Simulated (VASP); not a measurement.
**Hf8O17 (a cell with a defect): single point with PBE**

System: Hf8O17 (a cell with a defect).

```
CELL_PARAMETERS angstrom
-0.89290 5.21187 5.27721
4.26822 0.00000 5.27210
5.16111 5.21187 -0.00511
ATOMIC_POSITIONS crystal
Hf 0.46347 0.26291 0.00084
Hf 0.95197 0.74820 0.52534
Hf 0.02401 0.77673 0.94086
Hf 0.52351 0.27182 0.44041
Hf 0.06661 0.22365 0.49516
Hf 0.56487 0.73665 0.98115
Hf 0.50546 0.71345 0.54921
Hf 0.00447 0.22666 0.05598
O 0.14390 0.83856 0.60700
O 0.64572 0.34353 0.10198
O 0.12057 0.41414 0.13299
O 0.61820 0.91038 0.63437
O 0.38124 0.65439 0.88269
O 0.87970 0.14839 0.38672
O 0.40447 0.07804 0.36302
O 0.90816 0.58079 0.86267
O 0.32108 0.03770 0.02999
O 0.80962 0.50583 0.56659
O 0.04883 0.11350 0.81266
O 0.55928 0.61764 0.29610
O 0.20530 0.44936 0.47280
O 0.71162 0.97282 0.93094
O 0.46175 0.37949 0.68984
O 0.85576 0.86057 0.23668
O 0.07829 0.84133 0.18343
```

```yaml
Program: VASP 6.6.1
Task: single point
Functional: PBE
Potentials_or_basis: VASP PAW PBE potentials, release 64 (Hf_pv, O)
Cutoff: 520 eV
k_mesh: 1 × 1 × 1, shifted
Occupations: fermi-dirac, width 0.01 eV
Spin: no spin polarisation
Dipole_correction: no
Further_INCAR_settings: ALGO = Normal; EDIFF = 1e-06; NBANDS = 109
```

| Item | Value |
| --- | --- |
| Pressure | -1.3 GPa |
| Largest force | 0.235 eV/Å |
| Band gap on the k mesh | 3.75 eV |

Forces on the atoms (eV/Å):
```
Hf  -0.041 -0.120  0.006
Hf  -0.125  0.006  0.032
Hf   0.095  0.026 -0.040
Hf   0.028  0.052  0.128
Hf   0.042  0.083 -0.017
Hf   0.086  0.053 -0.018
Hf  -0.013 -0.017 -0.111
Hf  -0.075  0.030 -0.098
O    0.022 -0.045  0.005
O    0.044 -0.024 -0.058
O   -0.060 -0.025 -0.002
O   -0.061 -0.016 -0.061
O   -0.054  0.020  0.038
O   -0.014 -0.038  0.043
O    0.042  0.000  0.015
O    0.041 -0.014 -0.026
O   -0.002  0.070  0.093
O    0.034  0.059  0.059
O   -0.003 -0.039  0.047
O    0.059 -0.104  0.018
O   -0.016 -0.079 -0.097
O    0.004 -0.040 -0.076
O   -0.047  0.116  0.011
O   -0.026 -0.078 -0.085
O    0.038  0.123  0.196
```

Stress tensor (GPa, compression positive):
```
-2.94  0.32 -0.07
 0.32  0.99 -0.98
-0.07 -0.98 -2.02
```

Levels at points of the mesh, in eV from the valence-band top:
```csv
k point,band 87,band 88,band 89,band 90,band 91,band 92,band 93,band 94,band 95,band 96
"(0.25, 0.25, 0.25)",-0.88,-0.80,-0.59,-0.42,-0.10,3.75,4.26,4.44,4.50,4.70
```

Wall time 2.8 min on 1 thread of Intel(R) Xeon(R) Processor (Emerald Rapids) (shared host), peak memory 0.4 GiB.

Caveat: the k points lie up to 0.55 Å⁻¹ apart; spin-orbit coupling is left out, which moves the levels of the heavy elements.
